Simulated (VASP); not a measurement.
## Mg2H: relaxation of cell and atoms with PBE

Mg2H:

```
Mg H
1.0
     0.00000    2.94524    2.94524
     2.94524    0.00000    2.94524
     2.94524    2.94524    0.00000
Mg H
2 1
Direct
  0.25000 0.25000 0.25000
  0.75000 0.75000 0.75000
  0.00000 0.00000 0.00000
```

```
Program                : VASP 6.6.1
Task                   : relaxation of cell and atoms
Functional             : PBE
Potentials or basis    : VASP PAW PBE potentials, release 64 (Mg, H)
Cutoff                 : 600 eV
k mesh                 : 14 × 14 × 14
Occupations            : methfessel-paxton, width 0.1 eV
Spin                   : no spin polarisation
Dipole correction      : no
Further INCAR settings : ALGO = Normal; EDIFF = 1e-07; IBRION = 2; EDIFFG = -0.01; NSW = 100; ISIF = 3
```

The relaxed volume is 16.99 Å³/atom and the relaxed cell is a = 4.162 Å, b = 4.162 Å, c = 4.162 Å, α = 60.00°, β = 60.00°, γ = 60.00°. The space group after relaxing (to 0.1 Å) is Fm-3m (No. 225) and the energy gained by relaxing is 0.0 meV/atom. The ionic steps are 2. The pressure after relaxing is -0.1 GPa and the band gap on the k mesh is zero (an odd number of electrons rules out a gap without spin polarisation).

Final structure:
```yaml
crystal:
  lattice:
    - [0.00000, 2.94306, 2.94306]
    - [2.94306, 0.00000, 2.94306]
    - [2.94306, 2.94306, 0.00000]
  atoms:
    - { symbol: Mg, position: [0.25000, 0.25000, 0.25000] }
    - { symbol: Mg, position: [0.75000, 0.75000, 0.75000] }
    - { symbol: H, position: [0.00000, 0.00000, 0.00000] }
```

Levels at points of the mesh, in eV from the Fermi level:
```
           k point  band 1  band 2  band 3  band 4  band 5
(0.00, 0.00, 0.00)   -7.85    1.44    4.62    4.62    4.62
(0.50, 0.00, 0.00)   -5.66   -3.56    2.08    3.66    3.66
(0.50, 0.50, 0.00)   -4.89   -2.70    0.33    0.96    0.96
```

Run time: 59 s on 1 thread of Intel Xeon 8481C (shared host), peak memory 0.24 GiB.
